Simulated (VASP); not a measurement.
SiNi:

```xyz
16
Lattice="-5.9852 0.0000 0.0000 -2.9926 -3.2364 4.6728 -2.9926 3.2364 4.6728" Properties=species:S:1:pos:R:3 pbc="T T T"
Si   -7.4957   -1.6424    3.9257
Si   -7.4954    1.6013    3.9453
Si   -4.4769    1.6122    3.9189
Si   -5.9643   -0.0350    0.7532
Si   -8.9570   -0.0024    5.3712
Si   -3.0026   -0.0047    0.7588
Si   -5.9587   -0.0066    5.4165
Si   -7.4587    1.5974    6.2818
Ni   -4.4888   -1.6119    3.9169
Ni   -4.4875    1.5958    6.3051
Ni   -4.4644   -1.6228    6.3087
Ni   -7.5017   -1.6004    6.2731
Ni   -6.0017   -0.0203    7.7255
Ni   -3.0038    0.0306    3.0754
Ni   -8.9719   -0.0193    7.7144
Ni   -5.9853    0.0030    3.0543
```

* Program: VASP 6.6.1
* Task: relaxation of cell and atoms
* Functional: PBEsol
* Potentials or basis: VASP PAW PBE potentials, release 64 (Si, Ni)
* Cutoff: 600 eV
* k mesh: 3 × 3 × 3
* Occupations: gaussian, width 0.1 eV
* Spin: no spin polarisation

At the start: pressure 3.0 GPa; volume 11.31 Å³/atom.

Problem. Where does the relaxation end?

Solution. Over 16 steps the energy falls by 98.5 meV/atom and the volume is 11.46 Å³/atom (+1.3 %); space group Imm2 (No. 44, to 0.1 Å) before and after.

The path:
```tsv
step	energy change (eV)	largest force (eV/Å)	pressure (GPa)	volume (Å³)
1	0.0000	3.1776	2.99	181.03
2	-1.0346	0.9921	-3.33	186.62
3	-1.1066	1.2908	-4.99	189.10
4	-1.3382	1.5523	4.54	180.63
5	-1.3648	1.4988	1.89	182.60
6	-1.5135	0.7557	-0.18	183.66
7	-1.5152	0.7633	-0.38	183.79
8	-1.5617	0.1793	-0.10	183.33
9	-1.5619	0.1774	-0.06	183.29
10	-1.5699	0.1628	0.29	183.11
11	-1.5709	0.1723	0.45	183.02
12	-1.5740	0.1061	-0.47	183.93
13	-1.5741	0.1025	-0.37	183.78
14	-1.5759	0.0529	-0.03	183.40
15	-1.5759	0.0593	0.00	183.36
16	-1.5764	0.0267	0.06	183.31
```

Final structure:
```yaml
crystal:
  lattice:
    - [-6.22179, -0.00008, -0.00204]
    - [-3.10918, -3.17124, 4.64455]
    - [-3.10926, 3.17084, 4.64433]
  atoms:
    - { symbol: Si, position: [0.83259, 0.66927, 0.16731] }
    - { symbol: Si, position: [0.81520, 0.18484, 0.68232] }
    - { symbol: Si, position: [0.33234, 0.16955, 0.66724] }
    - { symbol: Si, position: [0.95317, 0.04905, 0.09189] }
    - { symbol: Si, position: [0.95361, 0.59409, 0.54666] }
    - { symbol: Si, position: [0.40492, 0.04699, 0.09373] }
    - { symbol: Si, position: [0.40470, 0.59612, 0.54456] }
    - { symbol: Si, position: [0.55110, 0.44805, 0.94413] }
    - { symbol: Ni, position: [0.31587, 0.68380, 0.18115] }
    - { symbol: Ni, position: [0.08243, 0.41970, 0.91765] }
    - { symbol: Ni, position: [0.05532, 0.94412, 0.44151] }
    - { symbol: Ni, position: [0.58199, 0.91951, 0.41763] }
    - { symbol: Ni, position: [0.17307, 0.82833, 0.81554] }
    - { symbol: Ni, position: [0.17351, 0.31785, 0.32594] }
    - { symbol: Ni, position: [0.68222, 0.82542, 0.81826] }
    - { symbol: Ni, position: [0.68190, 0.32058, 0.32300] }
```

Caveat: the k points lie up to 0.41 Å⁻¹ apart in the final cell; the PAW data sets were made with another functional, which shifts forces and pressure a little.

Run time: the PBEsol cell relaxation behind this (16 atoms in its input) took 52 min on one MPI rank of Intel Xeon 6975P-C (Granite Rapids). The command was `mpirun -np 1 vasp_std > vasp.out`. The host was shared, so the time is rough.
